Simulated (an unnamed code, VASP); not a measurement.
# Os: VASP beside the unnamed code

File INCAR:

```
PREC     = Accurate       # precision mode
ENCUT    = 520            # plane-wave cutoff, eV
EDIFF    = 1E-6           # SCF threshold, eV
ISMEAR   = 0              # smearing method
SIGMA    = 0.1            # smearing width, eV
LREAL    = False          # projectors in reciprocal space
LASPH    = True           # aspherical terms in the spheres
NELM     = 100            # most SCF steps
ALGO     = Normal         # electronic algorithm
ISIF     = 2              # what is computed and relaxed
LWAVE    = False          # write WAVECAR
LCHARG   = False          # write CHGCAR
GGA      = PE             # functional
NBANDS   = 24             # bands
```

Contents of KPOINTS:

```
Automatic mesh
0
Gamma
  6 6 4
```

Contents of POSCAR:

```
Os
1.0
    1.5211188047     -4.8253013443      0.0000000000
    1.5211188047      4.8253013443      0.0000000000
    0.0000000000      0.0000000000      4.0256799787
Os
4
Direct
    0.0980000000      0.9020000000      0.9100000000
    0.5980000000      0.4020000000      0.5900000000
    0.9020000000      0.0980000000      0.0900000000
    0.4020000000      0.5980000000      0.4100000000
```

Input for the unnamed code:

```yaml
crystal:
  lattice:
    - [1.5211188047, -4.8253013443, 0.0]
    - [1.5211188047, 4.8253013443, 0.0]
    - [0.0, 0.0, 4.0256799787]
  atoms:
    - { symbol: Os, position: [0.098, 0.902, 0.91] }
    - { symbol: Os, position: [0.598, 0.402, 0.59] }
    - { symbol: Os, position: [0.902, 0.098, 0.09] }
    - { symbol: Os, position: [0.402, 0.598, 0.41] }
basis:
  ecutwfc: 420
kpoints:
  mp_grid: { grid: [6, 6, 4] }
hamiltonian:
  xc: pbe
scf:
  occupations: { method: gaussian, width: 0.1 }
  lower_state_search: "off"
output:
  forces: true
  stress: true
  eigenvalues: true
```

Alike in both runs: task single point; functional PBE; k mesh 6 × 6 × 4; occupations gaussian, width 0.1 eV; no spin polarisation.

|  | VASP | unnamed code |
| --- | --- | --- |
| version | VASP 6.6.1 | unnamed code |
| potentials or method | VASP PAW PBE potentials, release 64 (Os) | scalar-relativistic, plane waves, PAW |
| plane-wave cutoff (eV) | 520 | 420 |
| valence electrons in the cell | 32 | 64 |

|  | VASP | unnamed code | unnamed code less VASP |
| --- | --- | --- | --- |
| gap on the k mesh at the Fermi level (eV) | none | none | - |
| rms of the force components (eV/Å) | 13.228 | 14.358 | +1.1300 |

Atom by atom the forces differ by 1.156 eV/Å (rms over components). A gap of «none» marks a metal or a gap that the smearing closes. VASP's potentials hold 32 valence electrons a cell and the unnamed code's 64, so a difference there can come from the potentials and not from the codes.

The k mesh is coarse, so the values compare programs but aren't converged. Spin-orbit coupling is off throughout.
